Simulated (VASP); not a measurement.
Crystal: InSb.

```
In Sb
1.0
     0.00000    3.31876    3.31876
     3.31876    0.00000    3.31876
     3.31876    3.31876    0.00000
In Sb
1 1
Direct
  0.00000 0.00000 0.00000
  0.25000 0.25000 0.25000
```

- Program: VASP 6.6.1
- Task: relaxation of cell and atoms
- Functional: r2SCAN
- Potentials or basis: VASP PAW PBE potentials, release 64 (In_d, Sb)
- Cutoff: 600 eV
- k mesh: 6 × 6 × 6
- Occupations: fermi-dirac, width 0.02 eV
- Spin: no spin polarisation

At the start: pressure -1.4 GPa; volume 36.55 Å³/atom.

Q: How do energy, volume and symmetry change on relaxing?

A: Over 3 steps the energy falls by 5.6 meV/atom and the volume is 35.28 Å³/atom (-3.5 %); space group F-43m (No. 216, to 0.1 Å) before and after.

The path:
| step | energy change (eV) | largest force (eV/Å) | pressure (GPa) | volume (Å³) |
| --- | --- | --- | --- | --- |
| 1 | 0.0000 | 0.0000 | -1.38 | 73.11 |
| 2 | -0.0102 | 0.0000 | 0.44 | 69.82 |
| 3 | -0.0111 | 0.0000 | 0.01 | 70.56 |

Final structure:
```
In Sb
1.0
     0.00000    3.27981    3.27981
     3.27981    0.00000    3.27981
     3.27981    3.27981    0.00000
In Sb
1 1
Direct
  0.00000 0.00000 0.00000
  0.25000 0.25000 0.25000
```

Caveat: the PAW data sets were made with another functional, which shifts forces and pressure a little.

Timing: the r2SCAN cell relaxation behind this (2 atoms in its input) took 2.2 min of wall time on one MPI rank of Intel Xeon 6975P-C (Granite Rapids). Command: `mpirun -np 1 vasp_std > vasp.out`. The host was shared with other jobs.
